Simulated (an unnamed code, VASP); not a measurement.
# Be in VASP and in the unnamed code

The input INCAR:

```
PREC = Accurate ; ENCUT = 600
EDIFF = 1E-6 ; ISMEAR = 0
SIGMA = 0.1 ; LREAL = False
LASPH = True ; NELM = 120
ALGO = Normal ; ISIF = 2
LWAVE = False ; LCHARG = True
GGA = PE ; IVDW = 12
LELF = True ; LVHAR = True
NBANDS = 9 ; GGA_COMPAT = False
```

The input KPOINTS:

```
regular mesh
0
Gamma
  9 9 6
```

Contents of POSCAR:

```
Be
1.0
    2.2858000000      0.0000000000      0.0000000000
   -1.1429000000      1.9795608700      0.0000000000
    0.0000000000      0.0000000000      3.5843000000
Be
2
Direct
    0.3333333300      0.6666666700      0.2500000000
    0.6666666700      0.3333333300      0.7500000000
```

Input for the unnamed code:

```yaml
crystal:
  lattice:
    - [2.2858, 0.0, 0.0]
    - [-1.1429, 1.97956087, 0.0]
    - [0.0, 0.0, 3.5843]
  atoms:
    - { symbol: Be, position: [0.33333333, 0.66666667, 0.25] }
    - { symbol: Be, position: [0.66666667, 0.33333333, 0.75] }
basis:
  ecutwfc: 420
kpoints:
  mp_grid: { grid: [9, 9, 6] }
hamiltonian:
  xc: pbe
  dispersion: d3bj
scf:
  occupations: { method: gaussian, width: 0.1 }
output:
  forces: true
  stress: true
  eigenvalues: true
```

Alike in both runs: task single point; functional PBE; dispersion D3(BJ); k mesh 9 × 9 × 6; occupations gaussian, width 0.1 eV; no spin polarisation.

|  | VASP | unnamed code |
| --- | --- | --- |
| version | VASP 6.6.1 | unnamed code |
| potentials or method | VASP PAW PBE potentials, release 64 (Be) | scalar-relativistic, plane waves, PAW |
| plane-wave cutoff (eV) | 600 | 420 |
| valence electrons in the cell | 4 | 4 |

VASP gave:

```
gap on the k mesh at the Fermi level (eV)                     : none
pressure (GPa)                                                : -9.9
traceless stress, the component that is largest in VASP (GPa) : -1.60
```

Estimate the unnamed code's values.

gap on the k mesh at the Fermi level (eV): none; pressure (GPa): -10.1; traceless stress, the component that is largest in VASP (GPa): -1.63.

A gap of «none» marks a metal or a gap that the smearing closes.

Run times:

- unnamed code: 0.33 s of wall time on 2 threads of an Intel Xeon Platinum 8375C (Ice Lake), started by `dft run input.yaml --threads 2 --pin off --max-ram 5120MiB --backend cpu --events-out ev --progress --plain --runs-dir out`.

Each run was timed once on a shared host, so it is rough. A run may also have computed things that aren't shown. The unnamed code was a development build. These times show the scale of the cost.
